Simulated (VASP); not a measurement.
A run of VASP 6.6.1 is set up as follows.

File INCAR:

```
ALGO     = Normal         # electronic algorithm
EDIFF    = 1E-6           # SCF threshold, eV
ENCUT    = 600            # plane-wave cutoff, eV
GGA      = PS             # functional
GGA_COMPAT= F            
ISIF     = 2              # what is computed and relaxed
ISMEAR   = 0              # smearing method
ISYM     = 0            
LASPH    = T              # aspherical terms in the spheres
LCHARG   = F              # write CHGCAR
LREAL    = F              # projectors in reciprocal space
LWAVE    = F              # write WAVECAR
NBANDS   = 100            # bands
NELM     = 120            # most SCF steps
PREC     = Accurate       # precision mode
SIGMA    = 0.1            # smearing width, eV
```

KPOINTS

```
Automatic mesh
0
Gamma
  2 2 2
  0.5 0.5 0.5
```

POSCAR

```
CuNi6S16
1.0
   -3.9360708458     -2.2712590227      6.3384331906
    3.9345067197     -2.2718318070      6.3372623544
   -0.0012781088      4.5442962712      6.3382778166
Cu Ni S
1 6 16
Direct
    0.9992982871      0.0005400001      0.9997126175
    0.4994861576      0.5005463853      0.9997215200
    0.9993659952      1.0005559268      0.4997669186
    0.9994230955      0.5005819065      0.4997700412
    0.4994523897      0.0004947417     -0.0002278040
    0.4994162299      0.0005373093      0.4997087606
    0.9995049012      0.5004172776     -0.0001783916
    0.1958001493      0.1966584394      0.1959724744
    0.6938192861      0.6949158982      0.6941581602
    0.9053845012      0.6924694497      0.1994741943
    0.4139867346      0.1877544054      0.7009397489
    0.1992491666      0.9064072556      0.6917540929
    0.7006937593      0.4150295972      0.1870214537
    0.6914324316      0.2002999835      0.9056619959
    0.1866503934      0.7018138852      0.4142984452
    0.3051027071      0.3061884927      0.3054429845
    0.8032225005      0.8043885886      0.8035545150
    0.5849100067      0.8132386435      0.2985311422
    0.0934935650      0.3085399449      0.8000499183
    0.2983368009      0.5859119456      0.8124390933
    0.7996961764      0.0945322138      0.3077701687
    0.8121740571      0.2993500365      0.5851690111
    0.3074346049      0.8008114642      0.0938080868
```

Potentials or basis: VASP PAW PBE potentials, release 64 (Cu, Ni, S).

Run with:

```bash
$ cat potpaw_PBE.64/Cu/POTCAR potpaw_PBE.64/Ni/POTCAR potpaw_PBE.64/S/POTCAR > POTCAR
$ mpirun -np 1 vasp_std > vasp.out
```

Question: Estimate the band gap on the k mesh.

Answer: Zero (an odd number of electrons rules out a gap without spin polarisation).

Question: Predict the largest force.

Answer: 0.111 eV/Å.

Question: Predict the pressure.

Answer: -0.1 GPa.

Forces in eV/Å, atoms in the order of the input:
```
Cu  -0.003 -0.001  0.004
Ni   0.000  0.002  0.000
Ni  -0.003 -0.002  0.002
Ni  -0.001  0.000 -0.001
Ni   0.001 -0.002  0.000
Ni  -0.002  0.001  0.002
Ni   0.001 -0.002  0.000
S    0.003  0.002  0.105
S   -0.001 -0.001  0.097
S    0.087  0.055 -0.032
S    0.097  0.043 -0.027
S   -0.089  0.049 -0.036
S   -0.082  0.062 -0.029
S    0.004 -0.103 -0.035
S   -0.014 -0.104 -0.030
S    0.000 -0.001 -0.102
S   -0.001  0.001 -0.107
S   -0.096 -0.040  0.029
S   -0.089 -0.056  0.034
S    0.086 -0.060  0.029
S    0.093 -0.050  0.035
S    0.011  0.104  0.030
S   -0.004  0.104  0.033
```

Caveat: the k points lie up to 0.49 Å⁻¹ apart, too coarse for converged energies and pressures of a metal; the PAW data sets were made with another functional, which shifts forces and pressure a little; the run has no spin polarisation. With open d or f shells a metallic result of PBEsol can be an artefact of self-interaction; +U or a hybrid may open a gap.

The PBEsol single point behind this (23 atoms in its input) took 4.8 min on one MPI rank of Intel Xeon 6975P-C (Granite Rapids). The host was shared with other jobs.
